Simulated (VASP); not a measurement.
# TmB3Au (Cmcm) in VASP: single point with PBE

Aim: the single point of TmB3Au with PBE.

Program: VASP 6.6.1. These are calculated values, not measurements. Logs are shortened: lines on timing, memory, paths and dates and some standing lists are left out, and cuts for length are marked.

## Step 1: The cell of the first run

It takes space group Cmcm (No. 63, orthorhombic). The conventional cell has a = 7.264 Å, b = 5.141 Å, c = 9.259 Å, α = 90.00°, β = 90.00°, γ = 90.00°. Tm (site symmetry m2m) has 6 B at 2.43 to 2.89 Å and 2 Au at 2.94 Å within 3.2 Å. Within 2.1 Å of B (site symmetry 2) lie 1 B at 1.56 Å and 1 Au at 2.07 Å. B (site symmetry 2/m) has 2 B at 1.56 Å within 2.1 Å. Within 2.7 Å of Au (site symmetry 2/m) lie 4 B at 2.07 to 2.57 Å.

The cell was generated, and may not be a known phase.

## Step 2: Single point, PBE

The input, INCAR:

```
PREC = Accurate ; ENCUT = 500
EDIFF = 1E-6 ; ISMEAR = 0
SIGMA = 0.2 ; LREAL = F
LASPH = T ; NELM = 200
ALGO = Normal ; ISIF = 2
LWAVE = F ; LCHARG = F
GGA = PE ; NBANDS = 40
GGA_COMPAT = F ; LMAXMIX = 6
```

The input, KPOINTS:

```
Automatic mesh
0
Gamma
  4 4 3
```

The input, POSCAR:

```
TmB3Au
1.0
    3.6318008001     -2.5706972477      0.0000000000
    3.6318008001      2.5706972477      0.0000000000
    0.0000000000      0.0000000000      9.2589674849
Tm B Au
2 6 2
Direct
    0.8533781129      0.1466218871      0.2500000000
    0.1466218871      0.8533781129      0.7500000000
    0.2146532242      0.2146532242      0.0000000000
    0.7853467758      0.7853467758      0.5000000000
    0.7853467758      0.7853467758      0.0000000000
    0.2146532242      0.2146532242      0.5000000000
    0.0000000000      0.0000000000      0.0000000000
    0.0000000000      0.0000000000      0.5000000000
    0.5000000000      0.5000000000      0.0000000000
    0.5000000000      0.5000000000      0.5000000000
```

Potentials or basis: VASP PAW PBE potentials, release 64 (Tm_3, B, Au), 4f in core.

Run with:

```
cat potpaw_PBE.64/Tm_3/POTCAR potpaw_PBE.64/B/POTCAR potpaw_PBE.64/Au/POTCAR > POTCAR
mpirun -np 1 vasp_std > vasp.out
```

OUTCAR:

```text
PREC = Accurate
   ENCUT = 500
   EDIFF = 1E-6
   ISMEAR = 0
   LREAL = F
   LASPH = T
   NELM = 200
   ISIF = 2
   GGA = PE

 ion  position               nearest neighbor table
   1  0.853  0.147  0.250-   7 2.43   8 2.43   5 2.89   6 2.89   3 2.89   4 2.89   9 2.94  10 2.94

   2  0.147  0.853  0.750-   7 2.43   8 2.43   5 2.89   6 2.89   3 2.89   4 2.89   9 2.94  10 2.94

   3  0.215  0.215  0.000-   7 1.56   9 2.07   1 2.89   2 2.89
   4  0.785  0.785  0.500-   8 1.56  10 2.07   1 2.89   2 2.89
   5  0.785  0.785  0.000-   7 1.56   9 2.07   1 2.89   2 2.89
   6  0.215  0.215  0.500-   8 1.56  10 2.07   1 2.89   2 2.89
   7  0.000  0.000  0.000-   3 1.56   5 1.56   1 2.43   2 2.43   9 2.57   9 2.57
   8  0.000  0.000  0.500-   4 1.56   6 1.56   1 2.43   2 2.43  10 2.57  10 2.57
   9  0.500  0.500  0.000-   3 2.07   5 2.07   7 2.57   7 2.57   1 2.94   2 2.94
  10  0.500  0.500  0.500-   4 2.07   6 2.07   8 2.57   8 2.57   1 2.94   2 2.94

  LATTYP: Found a base centered orthorhombic cell.
 ALAT       =     5.1413944954
 B/A-ratio  =     1.4127687744
 C/A-ratio  =     1.8008669619

  Lattice vectors:

 A1 = (  -3.6318008001,  -2.5706972477,   0.0000000000)
 A2 = (   3.6318008001,  -2.5706972477,   0.0000000000)
 A3 = (   0.0000000000,   0.0000000000,   9.2589674849)

Analysis of symmetry for initial positions (statically):
=====================================================================
 Subroutine PRICEL returns:
 Original cell was already a primitive cell.

 Routine SETGRP: Setting up the symmetry group for a
 base centered orthorhombic supercell.

 Subroutine GETGRP returns: Found  8 space group operations
 (whereof  4 operations were pure point group operations)
 out of a pool of  8 trial point group operations.

The static configuration has the point symmetry C_2h.
 The point group associated with its full space group is D_2h.

Analysis of symmetry for dynamics (positions and initial velocities):
=====================================================================
 Subroutine PRICEL returns:
 Original cell was already a primitive cell.

 Routine SETGRP: Setting up the symmetry group for a
 base centered orthorhombic supercell.

 Subroutine GETGRP returns: Found  8 space group operations
 (whereof  4 operations were pure point group operations)
 out of a pool of  8 trial point group operations.

The dynamic configuration has the point symmetry C_2h.
 The point group associated with its full space group is D_2h.

 Subroutine INISYM returns: Found  8 space group operations
 (whereof  4 operations are pure point group operations),
 and found     1 'primitive' translations

----------------------------------------------------------------------------------------

                                     Primitive cell

  volume of cell :     172.8883

  direct lattice vectors                    reciprocal lattice vectors
     3.631800800 -2.570697248  0.000000000     0.137672749 -0.194499761  0.000000000
     3.631800800  2.570697248  0.000000000     0.137672749  0.194499761  0.000000000
     0.000000000  0.000000000  9.258967485     0.000000000  0.000000000  0.108003403

  length of vectors
     4.449546201  4.449546201  9.258967485     0.238293816  0.238293816  0.108003403

  position of ions in fractional coordinates (direct lattice)
     0.853378113  0.146621887  0.250000000
     0.146621887  0.853378113  0.750000000
     0.214653224  0.214653224  0.000000000
     0.785346776  0.785346776  0.500000000
     0.785346776  0.785346776  0.000000000
     0.214653224  0.214653224  0.500000000
     0.000000000  0.000000000  0.000000000
     0.000000000  0.000000000  0.500000000
     0.500000000  0.500000000  0.000000000
     0.500000000  0.500000000  0.500000000

  ion indices of the primitive-cell ions
   primitive index   ion index
                 1           1
                 2           2
                 3           3
                 4           4
                 5           5
                 6           6
                 7           7
                 8           8
                 9           9
                10          10

----------------------------------------------------------------------------------------

 KPOINTS: Automatic mesh

Automatic generation of k-mesh.
 Grid dimensions read from file:
 generate k-points for:    4    4    3

 Generating k-lattice:

  Cartesian coordinates                     Fractional coordinates (reciprocal lattice)
     0.034418187 -0.048624940  0.000000000     0.250000000  0.000000000  0.000000000
     0.034418187  0.048624940  0.000000000     0.000000000  0.250000000  0.000000000
     0.000000000  0.000000000  0.036001134     0.000000000  0.000000000  0.333333333

  Length of vectors
     0.059573454  0.059573454  0.036001134

  Shift w.r.t. Gamma in fractional coordinates (k-lattice)
     0.000000000  0.000000000  0.000000000

 Subroutine IBZKPT returns following result:
 ===========================================

 Found     14 irreducible k-points:

 Following reciprocal coordinates:
            Coordinates               Weight
  0.000000  0.000000  0.000000      1.000000
  0.250000  0.000000  0.000000      4.000000
  0.500000  0.000000  0.000000      2.000000
  0.250000  0.250000  0.000000      2.000000
  0.500000  0.250000  0.000000      4.000000
 -0.250000  0.250000  0.000000      2.000000
  0.500000  0.500000  0.000000      1.000000
  0.000000  0.000000  0.333333      2.000000
  0.250000  0.000000  0.333333      8.000000
  0.500000  0.000000  0.333333      4.000000
  0.250000  0.250000  0.333333      4.000000
  0.500000  0.250000  0.333333      8.000000
 -0.250000  0.250000  0.333333      4.000000
  0.500000  0.500000  0.333333      2.000000
   k-points           NKPTS =     14   k-points in BZ     NKDIM =     14   number of bands    NBANDS=     40
   number of dos      NEDOS =    301   number of ions     NIONS =     10
   total plane-waves  NPLWV =  71680
   dimension x,y,z NGX =    32 NGY =   32 NGZ =   70
   dimension x,y,z NGXF=    64 NGYF=   64 NGZF=  140
   ions per type =               2   6   2
   NGX,Y,Z   is equivalent  to a cutoff of  11.96, 11.96, 12.57 a.u.
   NGXF,Y,Z  is equivalent  to a cutoff of  23.91, 23.91, 25.14 a.u.
 SYSTEM =  unknown system
   PREC   = accura    normal or accurate (medium, high low for compatibility)
   ISTART =      0    job   : 0-new  1-cont  2-samecut
   ICHARG =      2    charge: 1-file 2-atom 10-const
   ISPIN  =      1    spin polarized calculation?
   LNONCOLLINEAR =      F non collinear calculations
   LSORBIT =      F    spin-orbit coupling
   LASPH  =      T    aspherical Exc in radial PAW
   ENCUT  =  500.0 eV  36.75 Ry    6.06 a.u.   8.11  8.11 16.88*2*pi/ulx,y,z
   NELM   =    200;   NELMIN=  2; NELMDL= -5     # of ELM steps
   EDIFF  = 0.1E-05   stopping-criterion for ELM
   LREAL  =      F    real-space projection
   EDIFFG = 0.1E-04   stopping-criterion for IOM
   NSW    =      0    number of steps for IOM
   IBRION =     -1    ionic relax: 0-MD 1-quasi-New 2-CG
   NFREE  =      0    steps in history (QN), initial steepest desc. (CG)
   ISIF   =      2    stress and relaxation
   ISYM   =      2    0-nonsym 1-usesym 2-fastsym
   POTIM  = 0.5000    time-step for ionic-motion
   TEBEG  =    0.0;   TEEND  =   0.0 temperature during run
   PSTRESS=    0.0 pullay stress
   NELECT =      58.0000    total number of electrons
   NUPDOWN=      -1.0000    fix difference up-down
   EMIN   =  10.00;   EMAX   =-10.00  energy-range for DOS
   EFERMI =   0.00;   METHOD = LEGACY
   ISMEAR =     0;   SIGMA  =   0.20  broadening in eV -4-tet -1-fermi 0-gaus
   EFERMI_NEDOS =   21; number of points for ismear=-14 and -15
   IALGO  =     38    algorithm
   IMIX   =      4    mixing-type and parameters
     AMIX     =   0.40;   BMIX     =  1.00
     AMIX_MAG =   1.60;   BMIX_MAG =  1.00
  volume/ion in A,a.u.               =      17.29       116.67
  Fermi-wavevector in a.u.,A,eV,Ry     =   1.137529  2.149617 17.605549  1.293971
  Thomas-Fermi vector in A             =   2.274234
   LORBIT       =      0    0 simple, 1 ext, 2 COOP (PROOUT), +10 PAW based schemes
   GGA     = PE    functional components
   LHFCALC =     F    Hartree Fock is set to
   AEXX    =    0.0000 exact exchange contribution
   IVDW    =     0    specifies the selected vdW correction
   LEPSILON=     F    determine dielectric tensor
   LRPA    =     F    only Hartree local field effects (RPA)
 non-spin polarized calculation
 Gauss-broadening in eV      SIGMA  =   0.20
  energy-cutoff  :      500.00
  volume of cell :      172.89
 maximum number of plane-waves:      4406
   NGX = 17   NGY = 17   NGZ = 33

 number of electron      58.0000007 magnetization

 Free energy of the ion-electron system (eV)
  ---------------------------------------------------
  ext. energy  EPLUGINS =         0.00000000
  ---------------------------------------------------
  free energy    TOTEN  =       -51.29481150 eV

  energy without entropy =      -51.21830963  energy(sigma->0) =      -51.25656057

 E-fermi :   3.9337     XC(G=0):  -9.9132

 val. band max:        3.9283850194   @ k =  -0.2500   0.2500   0.0000
 cond. band min:       3.9532620736   @ k =  -0.2500   0.2500   0.3333
 fundamental gap:      0.0248770542
 Fermi energy:         3.9337350543

 k-point     1 :       0.0000    0.0000    0.0000
  band No.  band energies     occupation
      1     -22.1491      2.00000
      2     -22.1487      2.00000
      3     -22.1481      2.00000
      4     -22.1438      2.00000
      5     -21.9308      2.00000
      6     -21.9088      2.00000
[... 32 lines left out ...]
     39       7.5359      0.00000
     40       8.0740      0.00000

 k-point     2 :       0.2500    0.0000    0.0000
  band No.  band energies     occupation
      1     -22.1593      2.00000
      2     -22.1570      2.00000
      3     -22.1488      2.00000
      4     -22.1453      2.00000
      5     -21.9261      2.00000
      6     -21.9104      2.00000
[... 32 lines left out ...]
     39       7.6057      0.00000
     40       8.0740      0.00000

 k-point     3 :       0.5000    0.0000    0.0000
  band No.  band energies     occupation
      1     -22.1700      2.00000
      2     -22.1666      2.00000
      3     -22.1492      2.00000
      4     -22.1454      2.00000
      5     -21.9178      2.00000
      6     -21.9156      2.00000
[... 32 lines left out ...]
     39       7.4397      0.00000
     40       7.7110      0.00000

 k-point     4 :       0.2500    0.2500    0.0000
  band No.  band energies     occupation
      1     -22.1618      2.00000
      2     -22.1603      2.00000
      3     -22.1542      2.00000
      4     -22.1493      2.00000
      5     -21.9276      2.00000
      6     -21.9068      2.00000
[... 32 lines left out ...]
     39       7.5129      0.00000
     40       8.0806      0.00000
[... 342 lines left out ...]
     39       7.6908      0.00000
     40       7.8575      0.00000

 k-point    13 :      -0.2500    0.2500    0.3333
  band No.  band energies     occupation
      1     -22.1613      2.00000
      2     -22.1603      2.00000
      3     -22.1562      2.00000
      4     -22.1536      2.00000
      5     -21.9172      2.00000
      6     -21.9160      2.00000
[... 32 lines left out ...]
     39       7.3260      0.00000
     40       7.6330      0.00000

 k-point    14 :       0.5000    0.5000    0.3333
  band No.  band energies     occupation
      1     -22.1740      2.00000
      2     -22.1730      2.00000
      3     -22.1585      2.00000
      4     -22.1560      2.00000
      5     -21.9196      2.00000
      6     -21.9098      2.00000
[... 32 lines left out ...]
     39       7.5971      0.00000
     40       7.8026      0.00000

------------------------ aborting loop because EDIFF is reached ----------------------------------------

  FORCE on cell =-STRESS in cart. coord.  units (eV):
  Direction    XX          YY          ZZ          XY          YZ          ZX
  --------------------------------------------------------------------------------------
  -------------------------------------------------------------------------------------
  Total       -0.1080507     -0.1214255     -0.0935604      0.0000000     -0.0000000      0.0000000
  in kB       -1.0013197     -1.1252654     -0.8670363      0.0000000     -0.0000000      0.0000000
  external PRESSURE =      -0.9978738 kB  Pullay stress =       0.0000000 kB

 VOLUME and BASIS-vectors are now :
 -----------------------------------------------------------------------------
  energy-cutoff  :      500.00
  volume of cell :      172.89
      direct lattice vectors                 reciprocal lattice vectors
     3.631800800 -2.570697248  0.000000000     0.137672749 -0.194499761  0.000000000
     3.631800800  2.570697248  0.000000000     0.137672749  0.194499761  0.000000000
     0.000000000  0.000000000  9.258967485     0.000000000  0.000000000  0.108003403

 POSITION                                       TOTAL-FORCE (eV/Angst)
 -----------------------------------------------------------------------------------
      3.63180     -1.81686      2.31474        -0.000000      0.016814     -0.000000
      3.63180      1.81686      6.94423        -0.000000     -0.016814     -0.000000
      1.55916      0.00000      0.00000        -0.008953      0.000000      0.000000
      5.70445      0.00000      4.62948         0.008953      0.000000     -0.000000
      5.70445      0.00000      0.00000         0.008953      0.000000     -0.000000
      1.55916      0.00000      4.62948        -0.008953      0.000000      0.000000
      0.00000      0.00000      0.00000        -0.000000      0.000000      0.000000
      0.00000      0.00000      4.62948        -0.000000      0.000000      0.000000
      3.63180      0.00000      0.00000        -0.000000     -0.000000      0.000000
      3.63180      0.00000      4.62948        -0.000000     -0.000000      0.000000
 -----------------------------------------------------------------------------------
    total drift:                               -0.000000     -0.000000     -0.000000

  FREE ENERGIE OF THE ION-ELECTRON SYSTEM (eV)
  ---------------------------------------------------
  free  energy   TOTEN  =       -51.2948115018 eV

  energy  without entropy=      -51.2183096283  energy(sigma->0) =      -51.25656057
```

It took 74 s on 1 thread of Intel Xeon Platinum 8559C (Emerald Rapids), shared host; peak memory 0.3 GiB.

Results:

```
Free energy            : -51.2948 eV
Pressure               : -0.1 GPa
Largest force          : 0.017 eV/Å
Band gap on the k mesh : zero (bands 29 and 30 overlap by 1.45 eV)
```

Forces in eV/Å, atoms in the order of the input:
```
Tm   0.000  0.017  0.000
Tm   0.000 -0.017  0.000
B   -0.009  0.000  0.000
B    0.009  0.000  0.000
B    0.009  0.000  0.000
B   -0.009  0.000  0.000
B    0.000  0.000  0.000
B    0.000  0.000  0.000
Au   0.000  0.000  0.000
Au   0.000  0.000  0.000
```

Levels at points of the mesh, in eV from the Fermi level:
```tsv
k point	band 27	band 28	band 29	band 30	band 31	band 32
(0.00, 0.00, 0.00)	-1.62	-1.45	0.10	0.18	0.43	0.63
(0.50, 0.00, 0.00)	-1.48	-1.08	0.63	1.22	1.44	1.74
(0.50, 0.50, 0.00)	-1.71	-1.51	-0.44	-0.40	-0.32	1.92
```

Caveat: the k points lie up to 0.37 Å⁻¹ apart, too coarse for converged energies and pressures of a metal; spin-orbit coupling is left out, which moves the levels of the heavy elements; the 4f electrons are frozen in the core, so they carry no moment and show no levels. Spin polarisation is off, so any magnetic state and its effect on volume and gap are missing.

The gap in the log of VASP goes by the Fermi energy; the results here count the filled bands.